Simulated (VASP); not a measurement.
# Li3Dy (P4/mmm) in VASP: notebook

Li3Dy is run at these levels: PBE; tasks: single point, relaxation of cell and atoms.

All numbers are computed with VASP 6.6.1; they aren't measurements. Logs are shortened: lines on timing, memory, paths and dates and some standing lists are left out, and cuts for length are marked.

## Step 1: The cell of the first run

The structure is tetragonal, space group P4/mmm (No. 123). The conventional cell has a = 2.776 Å, b = 2.776 Å, c = 7.508 Å, α = 90.00°, β = 90.00°, γ = 90.00°. Li (site symmetry 4/mmm) has 16 Li at 2.78 to 3.93 Å and 2 Dy at 3.75 Å within 4.0 Å. Within 3.4 Å of Li (site symmetry 4mm) lie 4 Dy at 2.60 Å and 9 Li at 2.78 to 3.40 Å. Within 3.4 Å of Dy (site symmetry 4/mmm) lie 8 Li at 2.60 Å and 4 Dy at 2.78 Å.

The cell was generated, and may not be a known phase.

## Step 2: Single point, PBE

Input file INCAR:

```
ALGO = Normal
EDIFF = 1E-6
ENCUT = 750
GGA = PE
GGA_COMPAT = F
ISIF = 2
ISMEAR = 0
LASPH = T
LCHARG = F
LMAXMIX = 6
LREAL = F
LWAVE = F
NBANDS = 17
NELM = 200
PREC = Accurate
SIGMA = 0.1
```

Input file KPOINTS:

```
k-points
0
Gamma
  6 6 2
```

Input file POSCAR:

```
Li3Dy
1.0
    2.7762231100      0.0000000000      0.0000000000
    0.0000000000      2.7762231100      0.0000000000
    0.0000000000      0.0000000000      7.5075019600
Li Dy
3 1
Direct
    0.0000000000      0.0000000000      0.5000000000
    0.5000000000      0.5000000000      0.2261155100
    0.5000000000      0.5000000000      0.7738844900
    0.0000000000      0.0000000000      0.0000000000
```

Potentials or basis: VASP PAW PBE potentials, release 64 (Li_sv, Dy_3), 4f in core.

Run with:

```
$ cat potpaw_PBE.64/Li_sv/POTCAR potpaw_PBE.64/Dy_3/POTCAR > POTCAR
$ mpirun -np 1 vasp_std > vasp.out
```

OUTCAR:

```text
EDIFF = 1E-6
   ENCUT = 750
   GGA = PE
   ISIF = 2
   ISMEAR = 0
   LASPH = T
   LREAL = F
   NELM = 200
   PREC = Accurate

 ion  position               nearest neighbor table
   1  0.000  0.000  0.500-
   2  0.500  0.500  0.226-   4 2.60   4 2.60   4 2.60   4 2.60
   3  0.500  0.500  0.774-   4 2.60   4 2.60   4 2.60   4 2.60
   4  0.000  0.000  0.000-   2 2.60   3 2.60   2 2.60   3 2.60   2 2.60   3 2.60   2 2.60   3 2.60

  LATTYP: Found a simple tetragonal cell.
 ALAT       =     2.7762231100
 C/A-ratio  =     2.7042142013

  Lattice vectors:

 A1 = (   2.7762231100,   0.0000000000,   0.0000000000)
 A2 = (   0.0000000000,   2.7762231100,   0.0000000000)
 A3 = (   0.0000000000,   0.0000000000,   7.5075019600)

Analysis of symmetry for initial positions (statically):
=====================================================================
 Subroutine PRICEL returns:
 Original cell was already a primitive cell.

 Routine SETGRP: Setting up the symmetry group for a
 simple tetragonal supercell.

 Subroutine GETGRP returns: Found 16 space group operations
 (whereof 16 operations were pure point group operations)
 out of a pool of 16 trial point group operations.

The static configuration has the point symmetry D_4h.

Analysis of symmetry for dynamics (positions and initial velocities):
=====================================================================
 Subroutine PRICEL returns:
 Original cell was already a primitive cell.

 Routine SETGRP: Setting up the symmetry group for a
 simple tetragonal supercell.

 Subroutine GETGRP returns: Found 16 space group operations
 (whereof 16 operations were pure point group operations)
 out of a pool of 16 trial point group operations.

The dynamic configuration has the point symmetry D_4h.

 Subroutine INISYM returns: Found 16 space group operations
 (whereof 16 operations are pure point group operations),
 and found     1 'primitive' translations

----------------------------------------------------------------------------------------

                                     Primitive cell

  volume of cell :      57.8634

  direct lattice vectors                    reciprocal lattice vectors
     2.776223110  0.000000000  0.000000000     0.360201598  0.000000000  0.000000000
     0.000000000  2.776223110  0.000000000     0.000000000  0.360201598  0.000000000
     0.000000000  0.000000000  7.507501960     0.000000000  0.000000000  0.133200098

  length of vectors
     2.776223110  2.776223110  7.507501960     0.360201598  0.360201598  0.133200098

  position of ions in fractional coordinates (direct lattice)
     0.000000000  0.000000000  0.500000000
     0.500000000  0.500000000  0.226115510
     0.500000000  0.500000000  0.773884490
     0.000000000  0.000000000  0.000000000

  ion indices of the primitive-cell ions
   primitive index   ion index
                 1           1
                 2           2
                 3           3
                 4           4

----------------------------------------------------------------------------------------

 KPOINTS: k-points

Automatic generation of k-mesh.
 Grid dimensions read from file:
 generate k-points for:    6    6    2

 Generating k-lattice:

  Cartesian coordinates                     Fractional coordinates (reciprocal lattice)
     0.060033600  0.000000000  0.000000000     0.166666667  0.000000000  0.000000000
     0.000000000  0.060033600  0.000000000     0.000000000  0.166666667  0.000000000
     0.000000000  0.000000000  0.066600049     0.000000000  0.000000000  0.500000000

  Length of vectors
     0.060033600  0.060033600  0.066600049

  Shift w.r.t. Gamma in fractional coordinates (k-lattice)
     0.000000000  0.000000000  0.000000000

 Subroutine IBZKPT returns following result:
 ===========================================

 Found     20 irreducible k-points:

 Following reciprocal coordinates:
            Coordinates               Weight
  0.000000  0.000000  0.000000      1.000000
  0.166667  0.000000  0.000000      4.000000
  0.333333  0.000000  0.000000      4.000000
  0.500000  0.000000  0.000000      2.000000
  0.166667  0.166667  0.000000      4.000000
  0.333333  0.166667  0.000000      8.000000
[... 12 lines left out ...]
  0.500000  0.333333  0.500000      4.000000
  0.500000  0.500000  0.500000      1.000000
   k-points           NKPTS =     20   k-points in BZ     NKDIM =     20   number of bands    NBANDS=     17
   number of dos      NEDOS =    301   number of ions     NIONS =      4
   total plane-waves  NPLWV =  54880
   dimension x,y,z NGX =    28 NGY =   28 NGZ =   70
   dimension x,y,z NGXF=    56 NGYF=   56 NGZF=  140
   ions per type =               3   1
   NGX,Y,Z   is equivalent  to a cutoff of  16.77, 16.77, 15.50 a.u.
   NGXF,Y,Z  is equivalent  to a cutoff of  33.53, 33.53, 31.00 a.u.
 SYSTEM =  unknown system
   PREC   = accura    normal or accurate (medium, high low for compatibility)
[... 108 lines left out ...]
[... 9 lines left out ...]
     16      10.7511      0.00000
     17      12.3670      0.00000

 k-point     5 :       0.1667    0.1667    0.0000
  band No.  band energies     occupation
      1     -42.8141      2.00000
      2     -42.2775      2.00000
      3     -42.2766      2.00000
      4     -19.1720      2.00000
      5     -18.8044      2.00000
      6     -18.7031      2.00000
[... 9 lines left out ...]
     16      11.3683      0.00000
     17      13.2955      0.00000

 k-point     6 :       0.3333    0.1667    0.0000
  band No.  band energies     occupation
      1     -42.8049      2.00000
      2     -42.2679      2.00000
      3     -42.2659      2.00000
      4     -20.1376      2.00000
      5     -18.9698      2.00000
      6     -18.5698      2.00000
[... 9 lines left out ...]
     16      11.0568      0.00000
     17      13.1046      0.00000

 k-point     7 :       0.5000    0.1667    0.0000
  band No.  band energies     occupation
      1     -42.8002      2.00000
      2     -42.2636      2.00000
      3     -42.2601      2.00000
      4     -20.7471      2.00000
      5     -18.8647      2.00000
      6     -18.4770      2.00000
[... 9 lines left out ...]
     16       8.8725      0.00000
     17      14.3073      0.00000

 k-point     8 :       0.3333    0.3333    0.0000
  band No.  band energies     occupation
      1     -42.7961      2.00000
      2     -42.2575      2.00000
      3     -42.2558      2.00000
      4     -19.9554      2.00000
      5     -19.8716      2.00000
      6     -18.7658      2.00000
[... 9 lines left out ...]
     16      12.4530      0.00000
     17      12.5667      0.00000
[... 123 lines left out ...]
      1     -42.8141      2.00000
      2     -42.2772      2.00000
      3     -42.2770      2.00000
      4     -19.1720      2.00000
      5     -18.8044      2.00000
      6     -18.7031      2.00000
[... 9 lines left out ...]
     16      11.2757      0.00000
     17      11.9363      0.00000

 k-point    16 :       0.3333    0.1667    0.5000
  band No.  band energies     occupation
      1     -42.8049      2.00000
      2     -42.2680      2.00000
      3     -42.2658      2.00000
      4     -20.1376      2.00000
      5     -18.9698      2.00000
      6     -18.5698      2.00000
[... 9 lines left out ...]
     16      10.5837      0.00000
     17      10.9690      0.00000

 k-point    17 :       0.5000    0.1667    0.5000
  band No.  band energies     occupation
      1     -42.8002      2.00000
      2     -42.2635      2.00000
      3     -42.2602      2.00000
      4     -20.7472      2.00000
      5     -18.8647      2.00000
      6     -18.4770      2.00000
[... 9 lines left out ...]
     16      10.6735      0.00000
     17      11.6793      0.00000

 k-point    18 :       0.3333    0.3333    0.5000
  band No.  band energies     occupation
      1     -42.7961      2.00000
      2     -42.2575      2.00000
      3     -42.2559      2.00000
      4     -19.9554      2.00000
      5     -19.8716      2.00000
      6     -18.7658      2.00000
[... 9 lines left out ...]
     16       9.8995      0.00000
     17      11.2320      0.00000

 k-point    19 :       0.5000    0.3333    0.5000
  band No.  band energies     occupation
      1     -42.7916      2.00000
      2     -42.2522      2.00000
      3     -42.2509      2.00000
      4     -20.5101      2.00000
      5     -19.7975      2.00000
      6     -18.6598      2.00000
[... 9 lines left out ...]
     16      11.6505      0.00000
     17      11.6802      0.00000

 k-point    20 :       0.5000    0.5000    0.5000
  band No.  band energies     occupation
      1     -42.7874      2.00000
      2     -42.2466      2.00000
      3     -42.2462      2.00000
      4     -20.3860      2.00000
      5     -20.3860      2.00000
      6     -18.5535      2.00000
[... 9 lines left out ...]
     16      10.1761      0.00000
     17      12.1338      0.00000

------------------------ aborting loop because EDIFF is reached ----------------------------------------

  FORCE on cell =-STRESS in cart. coord.  units (eV):
  Direction    XX          YY          ZZ          XY          YZ          ZX
  --------------------------------------------------------------------------------------
  -------------------------------------------------------------------------------------
  Total       10.4094431     10.4094431      8.8904156      0.0000000     -0.0000000      0.0000000
  in kB      288.2264913    288.2264913    246.1662223      0.0000000     -0.0000000      0.0000000
  external PRESSURE =     274.2064016 kB  Pullay stress =       0.0000000 kB

 VOLUME and BASIS-vectors are now :
 -----------------------------------------------------------------------------
  energy-cutoff  :      750.00
  volume of cell :       57.86
      direct lattice vectors                 reciprocal lattice vectors
     2.776223110  0.000000000  0.000000000     0.360201598  0.000000000  0.000000000
     0.000000000  2.776223110  0.000000000     0.000000000  0.360201598  0.000000000
     0.000000000  0.000000000  7.507501960     0.000000000  0.000000000  0.133200098

 POSITION                                       TOTAL-FORCE (eV/Angst)
 -----------------------------------------------------------------------------------
      0.00000      0.00000      3.75375        -0.000000      0.000000      0.000000
      1.38811      1.38811      1.69756        -0.000000      0.000000      2.372526
      1.38811      1.38811      5.80994         0.000000     -0.000000     -2.372526
      0.00000      0.00000      0.00000        -0.000000      0.000000      0.000000
 -----------------------------------------------------------------------------------
    total drift:                                0.000000      0.000000      0.000000

  FREE ENERGIE OF THE ION-ELECTRON SYSTEM (eV)
  ---------------------------------------------------
  free  energy   TOTEN  =        -6.8725525346 eV

  energy  without entropy=       -6.8572357256  energy(sigma->0) =       -6.86489413
```

Run time: 19 s. Hardware: 1 thread of Intel Xeon 6975P-C (Granite Rapids), shared host; peak memory 0.23 GiB.

Results:

```
Free energy            : -6.8726 eV
Pressure               : 27.4 GPa
Largest force          : 2.373 eV/Å
Band gap on the k mesh : zero (bands 9 and 10 overlap by 1.12 eV)
```

Forces in eV/Å, atoms in the order of the input:
```
Li   0.000  0.000  0.000
Li   0.000  0.000  2.373
Li   0.000  0.000 -2.373
Dy   0.000  0.000  0.000
```

Stress tensor (GPa, compression positive):
```
28.82  0.00  0.00
 0.00 28.82  0.00
 0.00  0.00 24.62
```

Caveat: the k points lie up to 0.42 Å⁻¹ apart, too coarse for converged energies and pressures of a metal; spin-orbit coupling is left out, which moves the levels of the heavy elements; the 4f electrons are frozen in the core, so they carry no moment and show no levels; forces of over 1 eV/Å act on the atoms, so gaps and moduli don't describe the material at rest. Spin polarisation is off, so any magnetic state and its effect on volume and gap are missing.

## Step 3: Single point, PBE

This run uses another cell than the first one, of 22.63 Å³/atom.

Input file INCAR:

```
SYSTEM = Li3Dy
ALGO = Normal ; EDIFF = 1E-6
ENCUT = 750 ; GGA = PE
GGA_COMPAT = .FALSE. ; ISIF = 2
ISMEAR = 0 ; LASPH = .TRUE.
LCHARG = .TRUE. ; LELF = .TRUE.
LMAXMIX = 6 ; LREAL = .FALSE.
LVHAR = .TRUE. ; LWAVE = .FALSE.
NBANDS = 17 ; NELM = 200
PREC = Accurate ; SIGMA = 0.1
```

Input file KPOINTS:

```
k-points
0
G
  6 6 2
  0 0 0
```

Input file POSCAR:

```
Li3Dy
1.0
    3.4345366328      0.0000000000      0.0000000000
    0.0000000000      3.4345366328      0.0000000000
    0.0000000000      0.0000000000      7.6750382527
Li Dy
3 1
Direct
    0.0000000000      0.0000000000      0.5000000000
    0.5000000000      0.5000000000      0.2879592019
    0.5000000000      0.5000000000      0.7120407981
    0.0000000000      0.0000000000      0.0000000000
```

Potentials or basis: VASP PAW PBE potentials, release 64 (Li_sv, Dy_3), 4f in core.

Run with:

```
$ cat potpaw_PBE.64/Li_sv/POTCAR potpaw_PBE.64/Dy_3/POTCAR > POTCAR
$ mpirun -np 1 vasp_std > vasp.out
```

Wall time 18 s (1 thread of Intel Xeon 6975P-C (Granite Rapids), shared host); peak memory 0.28 GiB.

The run converged. Its results:

```yaml
Free_energy: -9.8614 eV
Pressure: 0.0 GPa
Largest_force: 0.019 eV/Å
Band_gap_on_the_k_mesh: zero (bands 9 and 10 overlap by 0.65 eV)
```

Forces on the atoms (eV/Å):
```
Li   0.000  0.000  0.000
Li   0.000  0.000  0.019
Li   0.000  0.000 -0.019
Dy   0.000  0.000  0.000
```

Stress tensor (GPa, compression positive):
```
 0.11  0.00  0.00
 0.00  0.11  0.00
 0.00  0.00 -0.12
```

Levels at points of the mesh, in eV from the Fermi level:
| k point | band 5 | band 6 | band 7 | band 8 | band 9 | band 10 | band 11 | band 12 | band 13 | band 14 |
| --- | --- | --- | --- | --- | --- | --- | --- | --- | --- | --- |
| (0.00, 0.00, 0.00) | -23.56 | -23.56 | -4.42 | -2.45 | -1.42 | -0.25 | 1.25 | 3.26 | 3.26 | 4.03 |
| (0.50, 0.00, 0.00) | -23.75 | -23.52 | -2.09 | -0.97 | -0.86 | 0.06 | 0.23 | 0.47 | 2.61 | 3.29 |
| (0.50, 0.50, 0.00) | -23.97 | -23.70 | -1.57 | -0.03 | -0.03 | 0.52 | 0.52 | 1.44 | 3.22 | 3.85 |
| (0.00, 0.00, 0.50) | -23.56 | -23.56 | -4.24 | -3.11 | -0.69 | -0.25 | 0.98 | 3.18 | 3.18 | 4.15 |
| (0.50, 0.00, 0.50) | -23.75 | -23.52 | -1.86 | -1.38 | -0.74 | -0.03 | 0.14 | 0.46 | 2.61 | 3.93 |
| (0.50, 0.50, 0.50) | -23.97 | -23.70 | -1.57 | -0.47 | -0.47 | 1.43 | 2.05 | 2.05 | 2.33 | 2.33 |

Caveat: the k points lie up to 0.41 Å⁻¹ apart, too coarse for converged energies and pressures of a metal; spin-orbit coupling is left out, which moves the levels of the heavy elements; the 4f electrons are frozen in the core, so they carry no moment and show no levels. Spin polarisation is off, so any magnetic state and its effect on volume and gap are missing.

## Step 4: Relaxation of cell and atoms, PBE

Input file INCAR:

```
PREC = Accurate
ENCUT = 750
EDIFF = 1E-7
ISMEAR = 0
SIGMA = 0.1
LREAL = F
LASPH = T
NELM = 200
ALGO = Normal
ISIF = 3
LWAVE = F
LCHARG = F
GGA = PE
IBRION = 2
NSW = 90
EDIFFG = -0.04
GGA_COMPAT = F
NELMIN = 4
LMAXMIX = 6
```

Input file KPOINTS:

```
Automatic mesh
0
Gamma
  6 6 2
```

Input file POSCAR:

```
Li3Dy
1.0
    2.7762231100      0.0000000000      0.0000000000
    0.0000000000      2.7762231100      0.0000000000
    0.0000000000      0.0000000000      7.5075019600
Li Dy
3 1
Direct
    0.0000000000      0.0000000000      0.5000000000
    0.5000000000      0.5000000000      0.2261155100
    0.5000000000      0.5000000000      0.7738844900
    0.0000000000      0.0000000000      0.0000000000
```

Run with:

```
$ cat potpaw_PBE.64/Li_sv/POTCAR potpaw_PBE.64/Dy_3/POTCAR > POTCAR
$ mpirun -np 1 vasp_std > vasp.out
```

Wall time 2.9 min (1 thread of Intel Xeon 6975P-C (Granite Rapids), shared host); peak memory 0.25 GiB.

The run converged. Its results:

* Free energy: -9.8310 eV
* Relaxed volume: 22.58 Å³/atom
* Relaxed cell: a = 3.451 Å, b = 3.451 Å, c = 7.585 Å, α = 90.00°, β = 90.00°, γ = 90.00°
* Space group after relaxing (to 0.1 Å): P4/mmm (No. 123)
* Energy gained by relaxing: 739.6 meV/atom
* Ionic steps: 18
* Pressure after relaxing: 0.0 GPa
* Largest force after relaxing: 0.024 eV/Å
* Band gap on the k mesh: zero (bands 9 and 10 overlap by 0.66 eV)

Forces on the atoms (eV/Å):
```
Li   0.000  0.000  0.000
Li   0.000  0.000 -0.024
Li   0.000  0.000  0.024
Dy   0.000  0.000  0.000
```

The path:
```csv
step,energy change (eV),largest force (eV/Å),pressure (GPa),volume (Å³)
1,0.0000,2.3725,27.42,57.86
2,-2.4396,0.8976,5.48,81.17
3,-2.7315,0.5252,1.20,92.45
4,-2.7679,0.3959,-0.16,97.79
5,-2.7694,0.3721,-0.40,98.87
6,-2.7870,0.3517,-0.33,98.03
7,-2.8331,0.2936,-0.08,95.54
8,-2.8933,0.1687,0.56,90.67
9,-2.8464,0.1989,2.69,81.31
10,-2.9037,0.1117,1.06,88.03
11,-2.9281,0.0505,0.53,89.33
12,-2.9451,0.0595,-0.30,91.61
13,-2.9504,0.0576,-0.18,90.96
14,-2.9553,0.0575,0.06,89.84
15,-2.9558,0.0571,0.18,89.32
16,-2.9573,0.0500,0.03,90.00
17,-2.9578,0.0436,-0.11,90.62
18,-2.9585,0.0243,-0.01,90.34
```

Final structure:
```xyz
4
Lattice="3.4511 0.0000 0.0000 0.0000 3.4511 0.0000 0.0000 0.0000 7.5849" Properties=species:S:1:pos:R:3 pbc="T T T"
Li    0.0000    0.0000    3.7925
Li    1.7256    1.7256    2.2107
Li    1.7256    1.7256    5.3742
Dy    0.0000    0.0000    0.0000
```

Levels at points of the mesh, in eV from the Fermi level:
```
           k point  band 6  band 7  band 8  band 9  band 10  band 11  band 12  band 13
(0.00, 0.00, 0.00)  -23.60   -4.42   -2.41   -1.38    -0.24     1.31     3.21     3.21
(0.50, 0.00, 0.00)  -23.56   -2.11   -1.00   -0.84     0.06     0.26     0.48     2.57
(0.50, 0.50, 0.00)  -23.73   -1.55   -0.03   -0.03     0.45     0.45     1.39     3.17
(0.00, 0.00, 0.50)  -23.60   -4.22   -3.10   -0.63    -0.24     1.05     3.12     3.12
(0.50, 0.00, 0.50)  -23.56   -1.86   -1.40   -0.76    -0.05     0.18     0.47     2.58
(0.50, 0.50, 0.50)  -23.73   -1.55   -0.51   -0.51     1.38     2.04     2.33     2.33
```

Caveat: the k points lie up to 0.41 Å⁻¹ apart in the final cell, too coarse for converged energies and pressures of a metal; the volume moved by over 15 % at a fixed basis, so the end points are rough; spin-orbit coupling is left out, which moves the levels of the heavy elements; the 4f electrons are frozen in the core, so they carry no moment and show no levels.

## Step 5: Overview

```csv
task,cell,gap on the mesh (eV),pressure (GPa),largest force (eV/Å)
single point,"a = 2.776, b = 2.776, c = 7.508 Å, 4 atoms, atomic positions A",none,27.4,2.37
single point,"a = 3.435, b = 3.435, c = 7.675 Å, 4 atoms, atomic positions B",none,0.0,0.02
relaxation of cell and atoms,"relaxed from a = 2.776, b = 2.776, c = 7.508 Å, 4 atoms, atomic positions A",none,0.0,0.02
```

Alike in all rows: level PBE; potentials or basis VASP PAW PBE potentials, release 64 (Li_sv, Dy_3), 4f in core; no spin polarisation; k mesh 6 × 6 × 2; cutoff (eV) 750; smearing gaussian 0.1 eV.

Caveats: all runs use coarse meshes; spin-orbit coupling is left out, which moves the levels of the heavy elements; the 4f electrons are frozen in the core, so they carry no moment and show no levels; forces of over 1 eV/Å act on the atoms, so gaps and moduli don't describe the material at rest (at least some runs); the volume moved by over 15 % at a fixed basis, so the end points are rough (at least some runs).

Absolute energies hang on the potentials; compare differences alone.
